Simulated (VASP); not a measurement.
# BeBi2: single point with PBE

The system is BeBi2.

```xyz
3
Lattice="5.5156 0.0000 0.0000 -2.7578 4.7766 0.0000 0.0000 0.0000 3.1347" Properties=species:S:1:pos:R:3 pbc="T T T"
Be    0.0000    0.0000    0.0000
Bi    0.0000    3.1844    1.5673
Bi    2.7578    1.5922    1.5673
```

* Program: VASP 6.6.1
* Task: single point
* Functional: PBE
* Potentials or basis: VASP PAW PBE potentials, release 64 (Be, Bi_d)
* Cutoff: 520 eV
* k mesh: 6 × 6 × 6
* Occupations: gaussian, width 0.1 eV
* Spin: no spin polarisation

- Pressure: 0.0 GPa
- Band gap on the k mesh: zero (bands 16 and 17 overlap by 2.76 eV)

Levels at points of the mesh, in eV from the Fermi level:
```csv
k point,band 13,band 14,band 15,band 16,band 17,band 18,band 19,band 20
"(0.00, 0.00, 0.00)",-3.65,-3.65,-2.45,-1.72,-1.72,3.58,6.05,6.05
"(0.50, 0.00, 0.00)",-4.82,-4.69,0.18,0.67,1.85,2.79,3.28,4.79
"(0.00, 0.00, 0.50)",-5.58,-2.22,-1.43,-1.43,0.29,1.17,1.79,1.79
"(0.50, 0.00, 0.50)",-4.62,-3.69,-2.19,-1.99,-0.44,1.46,2.64,3.12
```

Wall time 40 s on 1 thread of Intel Xeon 8481C, with other jobs on the host, peak memory 0.21 GiB.

Caveat: spin-orbit coupling is left out, which moves the levels of the heavy elements.
